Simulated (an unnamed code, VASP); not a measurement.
# Two plane-wave programs on BAs

Contents of INCAR:

```
SYSTEM = BAs
ALGO     = Normal         ! electronic algorithm
DIPOL    = 0.5 0.5 0.655
EDIFF    = 1E-6           ! SCF threshold, eV
ENCUT    = 420            ! plane-wave cutoff, eV
GGA      = PE             ! functional
GGA_COMPAT= .False.      
IDIPOL   = 3            
ISIF     = 2              ! what is computed and relaxed
ISMEAR   = 0              ! smearing method
IVDW     = 13             ! dispersion correction
LASPH    = .True.         ! aspherical terms in the spheres
LCHARG   = .True.         ! write CHGCAR
LDIPOL   = .True.       
LELF     = .True.         ! ELF
LREAL    = .False.        ! projectors in reciprocal space
LVACPOTAV= .True.       
LVHAR    = .True.       
LWAVE    = .False.        ! write WAVECAR
NBANDS   = 26             ! bands
NELM     = 120            ! most SCF steps
NELMDL   = -8           
PREC     = Accurate       ! precision mode
SIGMA    = 0.04           ! smearing width, eV
```

Contents of KPOINTS:

```
k-points
0
Gamma
  6 6 1
  0 0 0
```

The input POSCAR:

```
BAs
1.0
    0.0000000292      6.6322855183      0.0000000000
   -5.7437277586     -3.3161427338      0.0000000000
    0.0000000000      0.0000000000     21.3600000000
B As
4 4
Direct
    0.1666666667      0.3333333333      0.6552802005
    0.1666600233      0.8331641786      0.6552779173
    0.6666093748      0.3332235025      0.6555496693
    0.6664980921      0.8331707912      0.6552787144
    0.3334147442      0.1662886302      0.6542504554
    0.3332739131      0.6665535124      0.6545243421
    0.8335410736      0.1669644651      0.6542250190
    0.8328705660      0.6664186100      0.6542222567
```

Input for the unnamed code:

```yaml
crystal:
  lattice:
    - [2.92e-08, 6.6322855183, 0.0]
    - [-5.7437277586, -3.3161427338, 0.0]
    - [0.0, 0.0, 21.36]
  atoms:
    - { symbol: B, position: [0.1666666667, 0.3333333333, 0.6552802005] }
    - { symbol: B, position: [0.1666600233, 0.8331641786, 0.6552779173] }
    - { symbol: B, position: [0.6666093748, 0.3332235025, 0.6555496693] }
    - { symbol: B, position: [0.6664980921, 0.8331707912, 0.6552787144] }
    - { symbol: As, position: [0.3334147442, 0.1662886302, 0.6542504554] }
    - { symbol: As, position: [0.3332739131, 0.6665535124, 0.6545243421] }
    - { symbol: As, position: [0.8335410736, 0.1669644651, 0.654225019] }
    - { symbol: As, position: [0.832870566, 0.66641861, 0.6542222567] }
basis:
  ecutwfc: 420
kpoints:
  mp_grid: { grid: [6, 6, 1] }
hamiltonian:
  xc: pbe
  dispersion: d4
  pseudopotentials: { kind: paw, paw: { folder: soft_1 } }
scf:
  occupations: { method: gaussian, width: 0.04 }
  n_extra_bands: 8
  max_iter: 160
output:
  forces: true
  eigenvalues: true
  write_density: true
  write_potential: true
  elf: true
  volumetric_format: npy
efield:
  axis: 3
  dipole_correction: true
```

Alike in both runs: task single point; functional PBE; dispersion D4; k mesh 6 × 6 × 1; occupations gaussian, width 0.04 eV; no spin polarisation.

|  | VASP | unnamed code |
| --- | --- | --- |
| version | VASP 6.6.1 | unnamed code |
| potentials or method | VASP PAW PBE potentials, release 64 (B, As) | scalar-relativistic, plane waves, PAW |
| plane-wave cutoff (eV) | 420 | 420 |
| valence electrons in the cell | 32 | 72 |

```tsv
	VASP	unnamed code	unnamed code less VASP
gap on the k mesh at the Fermi level (eV)	0.70	0.72	+0.012
least direct gap on the mesh (eV)	0.70	0.72	+0.012
rms of the force components (eV/Å)	0.034	0.033	-0.0003
```

Atom by atom the forces differ by 0.001 eV/Å (rms over components). VASP's potentials hold 32 valence electrons a cell and the unnamed code's 72, so a difference there can come from the potentials and not from the codes. The unnamed code's warnings: near symmetry operation missed by atoms, xc potential rough in thin density.

Run times:

|  | unnamed code | VASP |
| --- | --- | --- |
| wall time | 33 s | not given |
| run on | 2 threads | 1 core |
| processor | AMD EPYC 7R13 (Zen 3) | AMD EPYC 9755 |
| launch command | `dft run input.yaml --threads 2 --pin off --max-ram 22528MiB --backend cpu --events-out ev --progress --plain --runs-dir out` | `mpirun -np 1 vasp_std > vasp.out` |

Each run was timed once on a host shared with other jobs, which can slow it. A run may also have computed things that aren't shown. The unnamed code was a development build. These times show the scale of the cost.
